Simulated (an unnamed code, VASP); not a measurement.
# Two plane-wave programs on SiC3

```
CELL_PARAMETERS angstrom
2.81584 1.62572 3.32798
-2.81584 1.62572 3.32798
0.00000 -3.25145 3.32798
ATOMIC_POSITIONS crystal
Si 0.62304 0.62304 0.62304
Si 0.37696 0.37696 0.37696
C 0.70920 0.14598 0.14598
C 0.85402 0.29080 0.85402
C 0.14598 0.70920 0.14598
C 0.29080 0.85402 0.85402
C 0.14598 0.14598 0.70920
C 0.85402 0.85402 0.29080
```

Alike in both runs: functional PBE; k mesh 6 × 6 × 6; occupations gaussian, width 0.02 eV; no spin polarisation.

The unnamed code relaxed the structure, and its values are those at the end. VASP's run is a single point on that final structure, the one shown.

```csv
,VASP,unnamed code
version,VASP 6.6.1,unnamed code
potentials or method,"VASP PAW PBE potentials, release 64 (Si, C)","scalar-relativistic, plane waves, PAW"
plane-wave cutoff (eV),520,420
valence electrons in the cell,32,32
```

|  | VASP | unnamed code | unnamed code less VASP |
| --- | --- | --- | --- |
| gap on the k mesh at the Fermi level (eV) | 0.90 | 0.89 | -0.002 |
| least direct gap on the mesh (eV) | 1.75 | 1.74 | -0.003 |
| pressure (GPa) | 0.1 | 0.0 | -0.15 |
| rms of the force components (eV/Å) | 0.026 | 0.001 | -0.0253 |

Time and hardware:

- unnamed code: 17 s of wall time on 1 thread of an Arm Neoverse V2, started by `dft run input.yaml --threads 1 --pin off --max-ram 2560MiB --backend cpu --events-out ev --progress --plain --runs-dir out`.

Each time is that of a single run on a host shared with other jobs, which can slow it. The unnamed code's time covers its whole relaxation, of 4 steps. The unnamed code was a development build.
